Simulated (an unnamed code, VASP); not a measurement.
# SiC16 in VASP and in the unnamed code

INCAR

```
PREC = Accurate
ENCUT = 520
EDIFF = 1E-6
ISMEAR = 0
SIGMA = 0.05
LREAL = Auto
LASPH = T
NELM = 150
ALGO = Normal
ISIF = 2
LWAVE = F
LCHARG = F
ISPIN = 2
MAGMOM = 0 0 0 0 0 0 0 0 0 0 0 0 0 0 0 0 2
LORBIT = 11
LDIPOL = T
IDIPOL = 3
DIPOL = 0.5 0.5 0.310
GGA = PE
IVDW = 12
NBANDS = 52
```

KPOINTS

```
Automatic mesh
0
Gamma
  6 6 1
```

Contents of POSCAR:

```
SiC16
1.0
    4.9298676323      0.0000000000      0.0000000000
    0.0000000000      4.4224271195      0.0000000000
    0.0000000000      0.0000000000     22.6937497910
C Si
16 1
Direct
    0.2500000000      0.4155274488      0.1762599851
    0.7500000000      0.4155274488      0.1762599851
    0.0000000000      0.5195584910      0.2001803947
    0.5000000000      0.5195584910      0.2001803947
    0.0000000000      0.7272227621      0.2480852155
    0.5000000000      0.7272227621      0.2480852155
    0.2500000000      0.8312538043      0.2720056251
    0.7500000000      0.8312538043      0.2720056251
    0.2500000000      0.0442051686      0.3198734326
    0.7500000000      0.0442051686      0.3198734326
    0.0000000000      0.1500808487      0.3425973485
    0.5000000000      0.1500808487      0.3425973485
    0.0000000000      0.3779776253      0.3900566375
    0.5000000000      0.3779776253      0.3900566375
    0.2500000000      0.4764186278      0.4095290499
    0.7500000000      0.4764186278      0.4095290499
    0.2500000000      0.7264186278      0.5461305384
```

Input for the unnamed code:

```yaml
crystal:
  lattice:
    - [4.9298676323, 0.0, 0.0]
    - [0.0, 4.4224271195, 0.0]
    - [0.0, 0.0, 22.693749791]
  atoms:
    - { symbol: C, position: [0.25, 0.4155274488, 0.1762599851] }
    - { symbol: C, position: [0.75, 0.4155274488, 0.1762599851] }
    - { symbol: C, position: [0.0, 0.519558491, 0.2001803947] }
    - { symbol: C, position: [0.5, 0.519558491, 0.2001803947] }
    - { symbol: C, position: [0.0, 0.7272227621, 0.2480852155] }
    - { symbol: C, position: [0.5, 0.7272227621, 0.2480852155] }
    - { symbol: C, position: [0.25, 0.8312538043, 0.2720056251] }
    - { symbol: C, position: [0.75, 0.8312538043, 0.2720056251] }
    - { symbol: C, position: [0.25, 0.0442051686, 0.3198734326] }
    - { symbol: C, position: [0.75, 0.0442051686, 0.3198734326] }
    - { symbol: C, position: [0.0, 0.1500808487, 0.3425973485] }
    - { symbol: C, position: [0.5, 0.1500808487, 0.3425973485] }
    - { symbol: C, position: [0.0, 0.3779776253, 0.3900566375] }
    - { symbol: C, position: [0.5, 0.3779776253, 0.3900566375] }
    - { symbol: C, position: [0.25, 0.4764186278, 0.4095290499] }
    - { symbol: C, position: [0.75, 0.4764186278, 0.4095290499] }
    - { symbol: Si, position: [0.25, 0.7264186278, 0.5461305384], spin: 2.0 }
basis:
  ecutwfc: 420
kpoints:
  mp_grid: { grid: [6, 6, 1] }
hamiltonian:
  xc: pbe
  pseudopotentials: { kind: paw, paw: { folder: soft_1 } }
  dispersion: d3bj
scf:
  occupations: { method: gaussian, width: 0.05 }
output:
  forces: true
  eigenvalues: true
  populations: true
magnetization:
  spin_polarized: true
efield:
  axis: 3
  dipole_correction: true
  ramp_width: 0.04
```

Alike in both runs: task single point; functional PBE; dispersion D3(BJ); k mesh 6 × 6 × 1; occupations gaussian, width 0.05 eV; collinear spin.

```csv
,VASP,unnamed code
version,VASP 6.6.1,unnamed code
potentials or method,"VASP PAW PBE potentials, release 64 (C, Si)","scalar-relativistic, plane waves, PAW"
plane-wave cutoff (eV),520,420
valence electrons in the cell,68,68
```

The unnamed code gave:

| Property | Result |
| --- | --- |
| gap on the k mesh at the Fermi level (eV) | none |
| rms of the force components (eV/Å) | 0.991 |
| net moment per atom (μB) | 0.15 |
| size of the moment on the site where the two differ most (μB) | 0.92 |

Q: What did VASP give for the same quantities?

A: gap on the k mesh at the Fermi level (eV): none; rms of the force components (eV/Å): 0.954; net moment per atom (μB): 0.01; size of the moment on the site where the two differ most (μB): 0.44.

The net moments are unlike, so the other rows may belong to different states. Site moments also hang on the region over which each program counts them. Atom by atom the forces differ by 0.104 eV/Å (rms over components). A gap of «none» marks a metal or a gap that the smearing closes.

Run times:

- unnamed code: 110 s of wall time on 2 threads of an Intel Xeon Platinum 8259CL (Skylake/Cascade Lake), started by `dft run input.yaml --threads 2 --pin off --max-ram 6144MiB --backend cpu --events-out ev --progress --plain --runs-dir out`.

Each run was timed once on a host shared with other jobs, which can slow it. A run may also have computed things that aren't shown. The unnamed code was a development build.
